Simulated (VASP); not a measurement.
# Mg2Cd3S2 (P-62m) in VASP: single point with PBE

Aim: the single point of Mg2Cd3S2 with PBE.

All numbers are computed with VASP 6.6.1; they aren't measurements. Logs are shortened: lines on timing, memory, paths and dates and some standing lists are left out, and cuts for length are marked.

## Step 1: The cell of the first run

The structure is hexagonal, space group P-62m (No. 189). Conventional cell: a = 7.761 Å, b = 7.761 Å, c = 4.598 Å, α = 90.00°, β = 90.00°, γ = 120.00°. Mg (site symmetry -6) has 2 S at 2.30 Å and 3 Cd at 3.05 Å within 3.1 Å. Cd (site symmetry m2m) has 2 Mg at 3.05 Å and 2 Cd at 3.13 Å and 4 S at 3.82 Å within 4.0 Å. S (site symmetry -6) has 2 Mg at 2.30 Å within 3.0 Å.

The cell was generated, and may not be a known phase.

## Step 2: Single point, PBE

Contents of INCAR:

```
SYSTEM = Mg2Cd3S2
  PREC = Accurate
  ENCUT = 600
  EDIFF = 1E-6
  ISMEAR = 0
  SIGMA = 0.2
  LREAL = .FALSE.
  LASPH = .TRUE.
  NELM = 120
  ALGO = Normal
  ISIF = 2
  LWAVE = .FALSE.
  LCHARG = .FALSE.
  GGA = PE
  NBANDS = 35
  GGA_COMPAT = .FALSE.
```

Contents of KPOINTS:

```
Automatic mesh
0
G
  3 3 3
  0 0 0
```

Contents of POSCAR:

```
Mg2Cd3S2
1.0
    7.7608648451      0.0000000000      0.0000000000
   -3.8804324226      6.7211061112      0.0000000000
    0.0000000000      0.0000000000      4.5978181886
Mg Cd S
2 3 2
Direct
    0.3333333333      0.6666666667      0.5000000000
    0.6666666667      0.3333333333      0.5000000000
    0.7671180038      0.0000000000      0.5000000000
    0.0000000000      0.7671180038      0.5000000000
    0.2328819962      0.2328819962      0.5000000000
    0.3333333333      0.6666666667      0.0000000000
    0.6666666667      0.3333333333      0.0000000000
```

Potentials or basis: VASP PAW PBE potentials, release 64 (Mg, Cd, S).

Command:

```
$ cat potpaw_PBE.64/Mg/POTCAR potpaw_PBE.64/Cd/POTCAR potpaw_PBE.64/S/POTCAR > POTCAR
$ mpirun -np 1 vasp_std > vasp.out
```

OUTCAR:

```text
SYSTEM = Mg2Cd3S2
   PREC = Accurate
   ENCUT = 600
   EDIFF = 1E-6
   ISMEAR = 0
   LREAL = .FALSE.
   LASPH = .TRUE.
   NELM = 120
   ISIF = 2
   GGA = PE

 ion  position               nearest neighbor table
   1  0.333  0.667  0.500-   6 2.30   6 2.30   4 3.05   3 3.05   5 3.05
   2  0.667  0.333  0.500-   7 2.30   7 2.30   3 3.05   4 3.05   5 3.05
   3  0.767  0.000  0.500-   2 3.05   1 3.05   5 3.13   4 3.13
   4  0.000  0.767  0.500-   1 3.05   2 3.05   5 3.13   3 3.13
   5  0.233  0.233  0.500-   2 3.05   1 3.05   3 3.13   4 3.13
   6  0.333  0.667  0.000-   1 2.30   1 2.30
   7  0.667  0.333  0.000-   2 2.30   2 2.30

  LATTYP: Found a hexagonal cell.
 ALAT       =     7.7608648451
 C/A-ratio  =     0.5924363174

  Lattice vectors:

 A1 = (   7.7608648451,   0.0000000000,   0.0000000000)
 A2 = (  -3.8804324226,   6.7211061112,   0.0000000000)
 A3 = (   0.0000000000,   0.0000000000,   4.5978181886)

Analysis of symmetry for initial positions (statically):
=====================================================================
 Subroutine PRICEL returns:
 Original cell was already a primitive cell.

 Routine SETGRP: Setting up the symmetry group for a
 hexagonal supercell.

 Subroutine GETGRP returns: Found 12 space group operations
 (whereof 12 operations were pure point group operations)
 out of a pool of 24 trial point group operations.

The static configuration has the point symmetry D_3h.

Analysis of symmetry for dynamics (positions and initial velocities):
=====================================================================
 Subroutine PRICEL returns:
 Original cell was already a primitive cell.

 Routine SETGRP: Setting up the symmetry group for a
 hexagonal supercell.

 Subroutine GETGRP returns: Found 12 space group operations
 (whereof 12 operations were pure point group operations)
 out of a pool of 24 trial point group operations.

The dynamic configuration has the point symmetry D_3h.

 Subroutine INISYM returns: Found 12 space group operations
 (whereof 12 operations are pure point group operations),
 and found     1 'primitive' translations

----------------------------------------------------------------------------------------

                                     Primitive cell

  volume of cell :     239.8295

  direct lattice vectors                    reciprocal lattice vectors
     7.760864845  0.000000000  0.000000000     0.128851619  0.074392517  0.000000000
    -3.880432423  6.721106111  0.000000000     0.000000000  0.148785034  0.000000000
     0.000000000  0.000000000  4.597818189     0.000000000  0.000000000  0.217494463

  length of vectors
     7.760864845  7.760864845  4.597818189     0.148785034  0.148785034  0.217494463

  position of ions in fractional coordinates (direct lattice)
     0.333333333  0.666666667  0.500000000
     0.666666667  0.333333333  0.500000000
     0.767118004  0.000000000  0.500000000
     0.000000000  0.767118004  0.500000000
     0.232881996  0.232881996  0.500000000
     0.333333333  0.666666667  0.000000000
     0.666666667  0.333333333  0.000000000

  ion indices of the primitive-cell ions
   primitive index   ion index
                 1           1
                 2           2
                 3           3
                 4           4
                 5           5
                 6           6
                 7           7

----------------------------------------------------------------------------------------

 KPOINTS: Automatic mesh

Automatic generation of k-mesh.
 Grid dimensions read from file:
 generate k-points for:    3    3    3

 Generating k-lattice:

  Cartesian coordinates                     Fractional coordinates (reciprocal lattice)
     0.042950540  0.024797506  0.000000000     0.333333333 -0.000000000  0.000000000
     0.000000000  0.049595011  0.000000000     0.000000000  0.333333333  0.000000000
     0.000000000  0.000000000  0.072498154     0.000000000  0.000000000  0.333333333

  Length of vectors
     0.049595011  0.049595011  0.072498154

  Shift w.r.t. Gamma in fractional coordinates (k-lattice)
     0.000000000  0.000000000  0.000000000

 Subroutine IBZKPT returns following result:
 ===========================================

 Found      6 irreducible k-points:

 Following reciprocal coordinates:
            Coordinates               Weight
  0.000000  0.000000  0.000000      1.000000
  0.333333  0.000000  0.000000      6.000000
  0.333333  0.333333  0.000000      2.000000
  0.000000  0.000000  0.333333      2.000000
  0.333333  0.000000  0.333333     12.000000
  0.333333  0.333333  0.333333      4.000000
   k-points           NKPTS =      6   k-points in BZ     NKDIM =      6   number of bands    NBANDS=     35
   number of dos      NEDOS =    301   number of ions     NIONS =      7
   total plane-waves  NPLWV = 163840
   dimension x,y,z NGX =    64 NGY =   64 NGZ =   40
   dimension x,y,z NGXF=   128 NGYF=  128 NGZF=   80
   ions per type =               2   3   2
   NGX,Y,Z   is equivalent  to a cutoff of  13.71, 13.71, 14.46 a.u.
   NGXF,Y,Z  is equivalent  to a cutoff of  27.42, 27.42, 28.93 a.u.
 SYSTEM =  Mg2Cd3S2
   PREC   = accura    normal or accurate (medium, high low for compatibility)
   ISTART =      0    job   : 0-new  1-cont  2-samecut
   ICHARG =      2    charge: 1-file 2-atom 10-const
   ISPIN  =      1    spin polarized calculation?
   LNONCOLLINEAR =      F non collinear calculations
   LSORBIT =      F    spin-orbit coupling
   LASPH  =      T    aspherical Exc in radial PAW
   ENCUT  =  600.0 eV  44.10 Ry    6.64 a.u.  15.50 15.50  9.18*2*pi/ulx,y,z
   NELM   =    120;   NELMIN=  2; NELMDL= -5     # of ELM steps
   EDIFF  = 0.1E-05   stopping-criterion for ELM
   LREAL  =      F    real-space projection
   EDIFFG = 0.1E-04   stopping-criterion for IOM
   NSW    =      0    number of steps for IOM
   IBRION =     -1    ionic relax: 0-MD 1-quasi-New 2-CG
   NFREE  =      0    steps in history (QN), initial steepest desc. (CG)
   ISIF   =      2    stress and relaxation
   ISYM   =      2    0-nonsym 1-usesym 2-fastsym
   POTIM  = 0.5000    time-step for ionic-motion
   TEBEG  =    0.0;   TEEND  =   0.0 temperature during run
   PSTRESS=    0.0 pullay stress
   NELECT =      52.0000    total number of electrons
   NUPDOWN=      -1.0000    fix difference up-down
   EMIN   =  10.00;   EMAX   =-10.00  energy-range for DOS
   EFERMI =   0.00;   METHOD = LEGACY
   ISMEAR =     0;   SIGMA  =   0.20  broadening in eV -4-tet -1-fermi 0-gaus
   EFERMI_NEDOS =   21; number of points for ismear=-14 and -15
   IALGO  =     38    algorithm
   IMIX   =      4    mixing-type and parameters
     AMIX     =   0.40;   BMIX     =  1.00
     AMIX_MAG =   1.60;   BMIX_MAG =  1.00
  volume/ion in A,a.u.               =      34.26       231.21
  Fermi-wavevector in a.u.,A,eV,Ry     =   0.983502  1.858548 13.160580  0.967275
  Thomas-Fermi vector in A             =   2.114664
   LORBIT       =      0    0 simple, 1 ext, 2 COOP (PROOUT), +10 PAW based schemes
   GGA     = PE    functional components
   LHFCALC =     F    Hartree Fock is set to
   AEXX    =    0.0000 exact exchange contribution
   IVDW    =     0    specifies the selected vdW correction
   LEPSILON=     F    determine dielectric tensor
   LRPA    =     F    only Hartree local field effects (RPA)
 non-spin polarized calculation
 Gauss-broadening in eV      SIGMA  =   0.20
  energy-cutoff  :      600.00
  volume of cell :      239.83
 maximum number of plane-waves:      8052
 NGX is ok and might be reduce to    64

 number of electron      52.0000001 magnetization

 Free energy of the ion-electron system (eV)
  ---------------------------------------------------
  ext. energy  EPLUGINS =         0.00000000
  ---------------------------------------------------
  free energy    TOTEN  =       -14.05592983 eV

  energy without entropy =      -14.04176449  energy(sigma->0) =      -14.04884716

 E-fermi :   0.1445     XC(G=0):  -7.5748

 val. band max:        0.0942422264   @ k =   0.0000   0.0000   0.0000
 cond. band min:       0.6197199914   @ k =   0.3333   0.0000   0.0000
 fundamental gap:      0.5254777650
 Fermi energy:         0.1444539234

 k-point     1 :       0.0000    0.0000    0.0000
  band No.  band energies     occupation
      1     -11.5519      2.00000
      2     -11.4353      2.00000
      3      -8.4475      2.00000
      4      -8.3930      2.00000
      5      -8.3930      2.00000
      6      -8.2136      2.00000
[... 27 lines left out ...]
     34       5.3922      0.00000
     35       5.8085      0.00000

 k-point     2 :       0.3333    0.0000    0.0000
  band No.  band energies     occupation
      1     -11.5264      2.00000
      2     -11.4597      2.00000
      3      -8.4531      2.00000
      4      -8.3926      2.00000
      5      -8.3916      2.00000
      6      -8.2111      2.00000
[... 27 lines left out ...]
     34       5.2577      0.00000
     35       5.6358      0.00000

 k-point     3 :       0.3333    0.3333    0.0000
  band No.  band energies     occupation
      1     -11.4928      2.00000
      2     -11.4928      2.00000
      3      -8.4562      2.00000
      4      -8.3919      2.00000
      5      -8.3919      2.00000
      6      -8.2098      2.00000
[... 27 lines left out ...]
     34       4.9265      0.00000
     35       5.5087      0.00000

 k-point     4 :       0.0000    0.0000    0.3333
  band No.  band energies     occupation
      1     -11.4090      2.00000
      2     -11.3079      2.00000
      3      -8.4449      2.00000
      4      -8.3901      2.00000
      5      -8.3901      2.00000
      6      -8.2208      2.00000
[... 27 lines left out ...]
     34       6.0054      0.00000
     35       6.0054      0.00000

 k-point     5 :       0.3333    0.0000    0.3333
  band No.  band energies     occupation
      1     -11.3877      2.00000
      2     -11.3297      2.00000
      3      -8.4496      2.00000
      4      -8.4017      2.00000
      5      -8.3910      2.00000
      6      -8.2257      2.00000
[... 27 lines left out ...]
     34       4.4571      0.00000
     35       4.7977      0.00000

 k-point     6 :       0.3333    0.3333    0.3333
  band No.  band energies     occupation
      1     -11.3588      2.00000
      2     -11.3588      2.00000
      3      -8.4521      2.00000
      4      -8.3996      2.00000
      5      -8.3996      2.00000
      6      -8.2283      2.00000
[... 27 lines left out ...]
     34       4.6664      0.00000
     35       4.6664      0.00000

------------------------ aborting loop because EDIFF is reached ----------------------------------------

  FORCE on cell =-STRESS in cart. coord.  units (eV):
  Direction    XX          YY          ZZ          XY          YZ          ZX
  --------------------------------------------------------------------------------------
  -------------------------------------------------------------------------------------
  Total        0.1297206      0.1297206     -0.6371879     -0.0000000     -0.0000000      0.0000000
  in kB        0.8665965      0.8665965     -4.2567233     -0.0000000     -0.0000000      0.0000000
  external PRESSURE =      -0.8411768 kB  Pullay stress =       0.0000000 kB

 VOLUME and BASIS-vectors are now :
 -----------------------------------------------------------------------------
  energy-cutoff  :      600.00
  volume of cell :      239.83
      direct lattice vectors                 reciprocal lattice vectors
     7.760864845  0.000000000  0.000000000     0.128851619  0.074392517  0.000000000
    -3.880432423  6.721106111  0.000000000     0.000000000  0.148785034  0.000000000
     0.000000000  0.000000000  4.597818189     0.000000000  0.000000000  0.217494463

 POSITION                                       TOTAL-FORCE (eV/Angst)
 -----------------------------------------------------------------------------------
     -0.00000      4.48074      2.29891         0.000000     -0.000000      0.000000
      3.88043      2.24037      2.29891         0.000000     -0.000000      0.000000
      5.95350      0.00000      2.29891         0.039219     -0.000000      0.000000
     -2.97675      5.15588      2.29891        -0.019609      0.033964     -0.000000
      0.90368      1.56522      2.29891        -0.019609     -0.033964     -0.000000
     -0.00000      4.48074      0.00000         0.000000     -0.000000      0.000000
      3.88043      2.24037      0.00000         0.000000     -0.000000      0.000000
 -----------------------------------------------------------------------------------
    total drift:                                0.000000      0.000000     -0.000000

  FREE ENERGIE OF THE ION-ELECTRON SYSTEM (eV)
  ---------------------------------------------------
  free  energy   TOTEN  =       -14.0559298283 eV

  energy  without entropy=      -14.0417644890  energy(sigma->0) =      -14.04884716
```

Run time: 62 s. Hardware: 1 thread of Intel Xeon 8481C, shared host; peak memory 0.43 GiB.

Results:

| Quantity | Value |
| --- | --- |
| Free energy | -14.0559 eV |
| Pressure | -0.1 GPa |
| Largest force | 0.039 eV/Å |
| Band gap on the k mesh | zero (filled and empty bands touch) |

Forces on the atoms (eV/Å):
```
Mg   0.000  0.000  0.000
Mg   0.000  0.000  0.000
Cd   0.039  0.000  0.000
Cd  -0.020  0.034  0.000
Cd  -0.020 -0.034  0.000
S    0.000  0.000  0.000
S    0.000  0.000  0.000
```

Stress tensor (GPa, compression positive):
```
 0.09  0.00  0.00
 0.00  0.09  0.00
 0.00  0.00 -0.43
```

Caveat: the k points lie up to 0.46 Å⁻¹ apart; semilocal functionals underestimate gaps, and a narrow one can read as zero.

The gap in the log of VASP goes by the Fermi energy; the results here count the filled bands.